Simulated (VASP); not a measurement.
# RbCl (Fm-3m) in VASP: further runs

Aim: see how the results for RbCl move with the level of theory and the settings. Levels: PBE, PBEsol+D3(BJ). Tasks: single point.

All numbers are computed with VASP 6.6.1; they aren't measurements. Logs are shortened: lines on timing, memory, paths and dates and some standing lists are left out, and cuts for length are marked.

## Step 1: The cell of the first run

Symmetry: Fm-3m, No. 225, cubic system. The conventional cell has a = 6.676 Å, b = 6.676 Å, c = 6.676 Å, α = 90.00°, β = 90.00°, γ = 90.00°. Within 4.4 Å of Rb (site symmetry m-3m) lie 6 Cl at 3.34 Å. Within 4.4 Å of Cl (site symmetry m-3m) lie 6 Rb at 3.34 Å.

## Step 2: Single point, PBE (volume scaled by 1.06)

INCAR

```
PREC     = Accurate       # precision mode
ENCUT    = 500            # plane-wave cutoff, eV
EDIFF    = 1E-6           # SCF threshold, eV
ISMEAR   = -1             # smearing method
SIGMA    = 0.05           # smearing width, eV
LREAL    = F              # projectors in reciprocal space
LASPH    = T              # aspherical terms in the spheres
NELM     = 120            # most SCF steps
ALGO     = Normal         # electronic algorithm
ISIF     = 2              # what is computed and relaxed
LWAVE    = F              # write WAVECAR
LCHARG   = F              # write CHGCAR
GGA      = PE             # functional
NBANDS   = 15             # bands
GGA_COMPAT= F
```

KPOINTS

```
Automatic mesh
0
Gamma
  7 7 7
```

POSCAR

```
RbCl
1.0
    0.0000000000      3.3382123806      3.3382123806
    3.3382123806      0.0000000000      3.3382123806
    3.3382123806      3.3382123806      0.0000000000
Rb Cl
1 1
Direct
    0.0000000000      0.0000000000      0.0000000000
    0.5000000000      0.5000000000      0.5000000000
```

Potentials or basis: VASP PAW PBE potentials, release 64 (Rb_sv, Cl).

Command:

```console
> cat potpaw_PBE.64/Rb_sv/POTCAR potpaw_PBE.64/Cl/POTCAR > POTCAR
> mpirun -np 1 vasp_std > vasp.out
```

OUTCAR:

```text
PREC = Accurate
   ENCUT = 500
   EDIFF = 1E-6
   ISMEAR = -1
   LREAL = F
   LASPH = T
   NELM = 120
   ISIF = 2
   GGA = PE

 ion  position               nearest neighbor table
   1  0.000  0.000  0.000-   2 3.34   2 3.34   2 3.34   2 3.34   2 3.34   2 3.34
   2  0.500  0.500  0.500-   1 3.34   1 3.34   1 3.34   1 3.34   1 3.34   1 3.34

  LATTYP: Found a face centered cubic cell.
 ALAT       =     6.6764247612

  Lattice vectors:

 A1 = (   0.0000000000,   3.3382123806,   3.3382123806)
 A2 = (   3.3382123806,   0.0000000000,   3.3382123806)
 A3 = (   3.3382123806,   3.3382123806,   0.0000000000)

Analysis of symmetry for initial positions (statically):
=====================================================================
 Subroutine PRICEL returns:
 Original cell was already a primitive cell.

 Routine SETGRP: Setting up the symmetry group for a
 face centered cubic supercell.

 Subroutine GETGRP returns: Found 48 space group operations
 (whereof 48 operations were pure point group operations)
 out of a pool of 48 trial point group operations.

The static configuration has the point symmetry O_h .

Analysis of symmetry for dynamics (positions and initial velocities):
=====================================================================
 Subroutine PRICEL returns:
 Original cell was already a primitive cell.

 Routine SETGRP: Setting up the symmetry group for a
 face centered cubic supercell.

 Subroutine GETGRP returns: Found 48 space group operations
 (whereof 48 operations were pure point group operations)
 out of a pool of 48 trial point group operations.

The dynamic configuration has the point symmetry O_h .

 Subroutine INISYM returns: Found 48 space group operations
 (whereof 48 operations are pure point group operations),
 and found     1 'primitive' translations

----------------------------------------------------------------------------------------

                                     Primitive cell

  volume of cell :      74.3998

  direct lattice vectors                    reciprocal lattice vectors
     0.000000000  3.338212381  3.338212381    -0.149780764  0.149780764  0.149780764
     3.338212381  0.000000000  3.338212381     0.149780764 -0.149780764  0.149780764
     3.338212381  3.338212381  0.000000000     0.149780764  0.149780764 -0.149780764

  length of vectors
     4.720945223  4.720945223  4.720945223     0.259427893  0.259427893  0.259427893

  position of ions in fractional coordinates (direct lattice)
     0.000000000  0.000000000  0.000000000
     0.500000000  0.500000000  0.500000000

  ion indices of the primitive-cell ions
   primitive index   ion index
                 1           1
                 2           2

----------------------------------------------------------------------------------------

 KPOINTS: Automatic mesh

Automatic generation of k-mesh.
 Grid dimensions read from file:
 generate k-points for:    7    7    7

 Generating k-lattice:

  Cartesian coordinates                     Fractional coordinates (reciprocal lattice)
    -0.021397252  0.021397252  0.021397252     0.142857143  0.000000000  0.000000000
     0.021397252 -0.021397252  0.021397252     0.000000000  0.142857143  0.000000000
     0.021397252  0.021397252 -0.021397252     0.000000000  0.000000000  0.142857143

  Length of vectors
     0.037061128  0.037061128  0.037061128

  Shift w.r.t. Gamma in fractional coordinates (k-lattice)
     0.000000000  0.000000000  0.000000000

 Subroutine IBZKPT returns following result:
 ===========================================

 Found     20 irreducible k-points:

 Following reciprocal coordinates:
            Coordinates               Weight
  0.000000  0.000000  0.000000      1.000000
  0.142857  0.000000  0.000000      8.000000
  0.285714  0.000000  0.000000      8.000000
  0.428571  0.000000  0.000000      8.000000
  0.142857  0.142857  0.000000      6.000000
  0.285714  0.142857  0.000000     24.000000
[... 12 lines left out ...]
 -0.428571  0.428571  0.142857     24.000000
 -0.285714  0.428571  0.142857     24.000000
   k-points           NKPTS =     20   k-points in BZ     NKDIM =     20   number of bands    NBANDS=     15
   number of dos      NEDOS =    301   number of ions     NIONS =      2
   total plane-waves  NPLWV =  46656
   dimension x,y,z NGX =    36 NGY =   36 NGZ =   36
   dimension x,y,z NGXF=    72 NGYF=   72 NGZF=   72
   ions per type =               1   1
   NGX,Y,Z   is equivalent  to a cutoff of  12.68, 12.68, 12.68 a.u.
   NGXF,Y,Z  is equivalent  to a cutoff of  25.35, 25.35, 25.35 a.u.
 SYSTEM =  unknown system
   PREC   = accura    normal or accurate (medium, high low for compatibility)
   ISTART =      0    job   : 0-new  1-cont  2-samecut
   ICHARG =      2    charge: 1-file 2-atom 10-const
   ISPIN  =      1    spin polarized calculation?
   LNONCOLLINEAR =      F non collinear calculations
   LSORBIT =      F    spin-orbit coupling
   LASPH  =      T    aspherical Exc in radial PAW
   ENCUT  =  500.0 eV  36.75 Ry    6.06 a.u.   8.61  8.61  8.61*2*pi/ulx,y,z
   NELM   =    120;   NELMIN=  2; NELMDL= -5     # of ELM steps
   EDIFF  = 0.1E-05   stopping-criterion for ELM
   LREAL  =      F    real-space projection
   EDIFFG = 0.1E-04   stopping-criterion for IOM
   NSW    =      0    number of steps for IOM
   IBRION =     -1    ionic relax: 0-MD 1-quasi-New 2-CG
   NFREE  =      0    steps in history (QN), initial steepest desc. (CG)
   ISIF   =      2    stress and relaxation
   ISYM   =      2    0-nonsym 1-usesym 2-fastsym
   POTIM  = 0.5000    time-step for ionic-motion
   TEBEG  =    0.0;   TEEND  =   0.0 temperature during run
   PSTRESS=    0.0 pullay stress
   NELECT =      16.0000    total number of electrons
   NUPDOWN=      -1.0000    fix difference up-down
   EMIN   =  10.00;   EMAX   =-10.00  energy-range for DOS
   EFERMI =   0.00;   METHOD = LEGACY
   ISMEAR =    -1;   SIGMA  =   0.05  broadening in eV -4-tet -1-fermi 0-gaus
   EFERMI_NEDOS =   21; number of points for ismear=-14 and -15
   IALGO  =     38    algorithm
   IMIX   =      4    mixing-type and parameters
     AMIX     =   0.40;   BMIX     =  1.00
     AMIX_MAG =   1.60;   BMIX_MAG =  1.00
  volume/ion in A,a.u.               =      37.20       251.04
  Fermi-wavevector in a.u.,A,eV,Ry     =   0.980824  1.853488 13.089005  0.962015
  Thomas-Fermi vector in A             =   2.111783
   LORBIT       =      0    0 simple, 1 ext, 2 COOP (PROOUT), +10 PAW based schemes
   GGA     = PE    functional components
   LHFCALC =     F    Hartree Fock is set to
   AEXX    =    0.0000 exact exchange contribution
   IVDW    =     0    specifies the selected vdW correction
   LEPSILON=     F    determine dielectric tensor
   LRPA    =     F    only Hartree local field effects (RPA)
 non-spin polarized calculation
  energy-cutoff  :      500.00
  volume of cell :       74.40
 maximum number of plane-waves:      1917
   NGX = 17   NGY = 17   NGZ = 17

 number of electron      16.0000001 magnetization

 Free energy of the ion-electron system (eV)
  ---------------------------------------------------
  ext. energy  EPLUGINS =         0.00000000
  ---------------------------------------------------
  free energy    TOTEN  =        -6.67537740 eV

  energy without entropy =       -6.67537740  energy(sigma->0) =       -6.67537740

 E-fermi :  -0.8348     XC(G=0):  -7.1802

 val. band max:       -2.0336195851   @ k =   0.0000   0.0000   0.0000
 cond. band min:       2.8291391592   @ k =   0.0000   0.0000   0.0000
 fundamental gap:      4.8627587443
 Fermi energy:        -0.8347742678

 k-point     1 :       0.0000    0.0000    0.0000
  band No.  band energies     occupation
      1     -26.0606      2.00000
      2     -13.9946      2.00000
      3     -10.1095      2.00000
      4     -10.1095      2.00000
      5     -10.1095      2.00000
      6      -2.0336      2.00000
      7      -2.0336      2.00000
      8      -2.0336      2.00000
      9       2.8291      0.00000
     10       5.9279      0.00000
     11       5.9279      0.00000
     12       5.9279      0.00000
     13       6.8839      0.00000
     14       6.8839      0.00000
     15       9.9354      0.00000

 k-point     2 :       0.1429    0.0000    0.0000
  band No.  band energies     occupation
      1     -26.0582      2.00000
      2     -14.0041      2.00000
      3     -10.1117      2.00000
      4     -10.1117      2.00000
      5     -10.1062      2.00000
      6      -2.2152      2.00000
      7      -2.0939      2.00000
      8      -2.0939      2.00000
      9       3.2750      0.00000
     10       5.7830      0.00000
     11       6.1713      0.00000
     12       6.1713      0.00000
     13       7.1646      0.00000
     14       7.1646      0.00000
     15      10.7075      0.00000

 k-point     3 :       0.2857    0.0000    0.0000
  band No.  band energies     occupation
      1     -26.0529      2.00000
      2     -14.0251      2.00000
      3     -10.1167      2.00000
      4     -10.1167      2.00000
      5     -10.0990      2.00000
      6      -2.5628      2.00000
      7      -2.2236      2.00000
      8      -2.2236      2.00000
      9       4.3358      0.00000
     10       5.6836      0.00000
     11       6.8603      0.00000
     12       6.8603      0.00000
     13       7.9140      0.00000
     14       7.9140      0.00000
     15      11.0082      0.00000
[... 271 lines left out ...]
 k-point    19 :      -0.4286    0.4286    0.1429
  band No.  band energies     occupation
      1     -26.0449      2.00000
      2     -13.9744      2.00000
      3     -10.2764      2.00000
      4     -10.2155      2.00000
      5     -10.1360      2.00000
      6      -2.4116      2.00000
      7      -2.2872      2.00000
      8      -2.1918      2.00000
      9       4.7388      0.00000
     10       5.9487      0.00000
     11       7.0643      0.00000
     12       7.9447      0.00000
     13       8.4137      0.00000
     14       9.1816      0.00000
     15       9.6979      0.00000

 k-point    20 :      -0.2857    0.4286    0.1429
  band No.  band energies     occupation
      1     -26.0445      2.00000
      2     -13.9826      2.00000
      3     -10.2705      2.00000
      4     -10.2251      2.00000
      5     -10.1088      2.00000
      6      -2.4621      2.00000
      7      -2.2890      2.00000
      8      -2.2656      2.00000
      9       5.2951      0.00000
     10       5.9359      0.00000
     11       7.0762      0.00000
     12       7.2777      0.00000
     13       9.0378      0.00000
     14       9.1199      0.00000
     15      10.1414      0.00000

------------------------ aborting loop because EDIFF is reached ----------------------------------------

  FORCE on cell =-STRESS in cart. coord.  units (eV):
  Direction    XX          YY          ZZ          XY          YZ          ZX
  --------------------------------------------------------------------------------------
  -------------------------------------------------------------------------------------
  Total        0.0643229      0.0643229      0.0643229     -0.0000000      0.0000000      0.0000000
  in kB        1.3851730      1.3851730      1.3851730     -0.0000000      0.0000000      0.0000000
  external PRESSURE =       1.3851730 kB  Pullay stress =       0.0000000 kB

 VOLUME and BASIS-vectors are now :
 -----------------------------------------------------------------------------
  energy-cutoff  :      500.00
  volume of cell :       74.40
      direct lattice vectors                 reciprocal lattice vectors
     0.000000000  3.338212381  3.338212381    -0.149780764  0.149780764  0.149780764
     3.338212381  0.000000000  3.338212381     0.149780764 -0.149780764  0.149780764
     3.338212381  3.338212381  0.000000000     0.149780764  0.149780764 -0.149780764

 POSITION                                       TOTAL-FORCE (eV/Angst)
 -----------------------------------------------------------------------------------
      0.00000      0.00000      0.00000        -0.000000     -0.000000      0.000000
      3.33821      3.33821      3.33821         0.000000      0.000000      0.000000
 -----------------------------------------------------------------------------------
    total drift:                                0.000000      0.000000      0.000000

  FREE ENERGIE OF THE ION-ELECTRON SYSTEM (eV)
  ---------------------------------------------------
  free  energy   TOTEN  =        -6.6753773957 eV

  energy  without entropy=       -6.6753773957  energy(sigma->0) =       -6.67537740
```

Wall time 66 s (1 thread of AMD EPYC 7R13, shared host); peak memory 0.17 GiB.

Results:

```
Free energy            : -6.6754 eV
Pressure               : 0.1 GPa
Band gap on the k mesh : 4.86 eV, direct
```

Levels at points of the mesh, in eV from the valence-band top:
| k point | band 4 | band 5 | band 6 | band 7 | band 8 | band 9 | band 10 | band 11 | band 12 | band 13 |
| --- | --- | --- | --- | --- | --- | --- | --- | --- | --- | --- |
| (0.00, 0.00, 0.00) | -8.08 | -8.08 | 0.00 | 0.00 | 0.00 | 4.86 | 7.96 | 7.96 | 7.96 | 8.92 |

 A k mesh can miss the band edges.

## Step 3: Single point, PBEsol+D3(BJ) (volume scaled by 0.94)

INCAR

```
ALGO = Normal ; EDIFF = 1E-6
ENCUT = 500 ; GGA = PS
GGA_COMPAT = False ; ISIF = 2
ISMEAR = -1 ; IVDW = 12
LASPH = True ; LCHARG = True
LELF = True ; LREAL = False
LVHAR = True ; LWAVE = False
NBANDS = 15 ; NELM = 120
PREC = Accurate ; SIGMA = 0.05
```

KPOINTS

```
k-points
0
Gamma
  7 7 7
```

POSCAR

```
RbCl
1.0
    0.0000000000      3.2071649199      3.2071649199
    3.2071649199      0.0000000000      3.2071649199
    3.2071649199      3.2071649199      0.0000000000
Rb Cl
1 1
Direct
    0.0000000000      0.0000000000      0.0000000000
    0.5000000000      0.5000000000      0.5000000000
```

Potentials or basis: VASP PAW PBE potentials, release 64 (Rb_sv, Cl).

Command:

```console
> cat potpaw_PBE.64/Rb_sv/POTCAR potpaw_PBE.64/Cl/POTCAR > POTCAR
> mpirun -np 1 vasp_std > vasp.out
```

It took 48 s on 1 thread of AMD EPYC 7R13, shared host; peak memory 0.18 GiB.

The run converged. Its results:

| Quantity | Value |
| --- | --- |
| Free energy | -7.2881 eV |
| Pressure | 0.1 GPa |
| Band gap on the k mesh | 5.08 eV, direct |
| Dispersion energy per atom | -0.204 eV |

Levels at points of the mesh, in eV from the valence-band top:
| k point | band 5 | band 6 | band 7 | band 8 | band 9 | band 10 | band 11 | band 12 |
| --- | --- | --- | --- | --- | --- | --- | --- | --- |
| (0.00, 0.00, 0.00) | -7.76 | 0.00 | 0.00 | 0.00 | 5.08 | 7.93 | 7.93 | 7.93 |

Caveat: the PAW data sets were made with another functional, which shifts forces and pressure a little.
